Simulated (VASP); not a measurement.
Write the native input for VASP 6.6.1 that does the following.

```
Task                   : single point
Functional             : PBE
Potentials or basis    : VASP PAW PBE potentials, release 64 (Si, F)
Cutoff                 : 600 eV
k mesh                 : 6 × 6 × 6
Occupations            : gaussian, width 0.1 eV
Spin                   : no spin polarisation
Dipole correction      : no
Further INCAR settings : ALGO = Normal; EDIFF = 1e-06; NBANDS = 12
```

The structure of SiF lies in POSCAR:

```
SiF
1.0
    0.0000000000      2.5147797831      2.5147797831
    2.5147797831      0.0000000000      2.5147797831
    2.5147797831      2.5147797831      0.0000000000
Si F
1 1
Direct
    0.0000000000      0.0000000000      0.0000000000
    0.5000000000      0.5000000000      0.5000000000
```

The cell was generated, and may not be a known phase.

The input as run:

INCAR

```
PREC     = Accurate       # precision mode
ENCUT    = 600            # plane-wave cutoff, eV
EDIFF    = 1E-6           # SCF threshold, eV
ISMEAR   = 0              # smearing method
SIGMA    = 0.1            # smearing width, eV
LREAL    = False          # projectors in reciprocal space
LASPH    = True           # aspherical terms in the spheres
NELM     = 120            # most SCF steps
ALGO     = Normal         # electronic algorithm
ISIF     = 2              # what is computed and relaxed
LWAVE    = False          # write WAVECAR
LCHARG   = False          # write CHGCAR
GGA      = PE             # functional
NBANDS   = 12             # bands
GGA_COMPAT= False
```

KPOINTS

```
Automatic mesh
0
Gamma
  6 6 6
```

Potentials or basis: VASP PAW PBE potentials, release 64 (Si, F).

The run is started by

```bash
$ cat potpaw_PBE.64/Si/POTCAR potpaw_PBE.64/F/POTCAR > POTCAR
$ mpirun -np 1 vasp_std > vasp.out
```

It gave:

```json
{
 "Pressure": "-0.2 GPa",
 "Band gap on the k mesh": "zero (an odd number of electrons rules out a gap without spin polarisation)"
}
```

Caveat: the k points lie up to 0.36 Å⁻¹ apart, too coarse for converged energies and pressures of a metal; an odd number of electrons without spin polarisation forces a metal; a magnetic or distorted state may lie lower.

It took 4.4 s on 1 thread of Intel(R) Xeon(R) Processor (Emerald Rapids), on a shared host, peak memory 0.15 GiB.
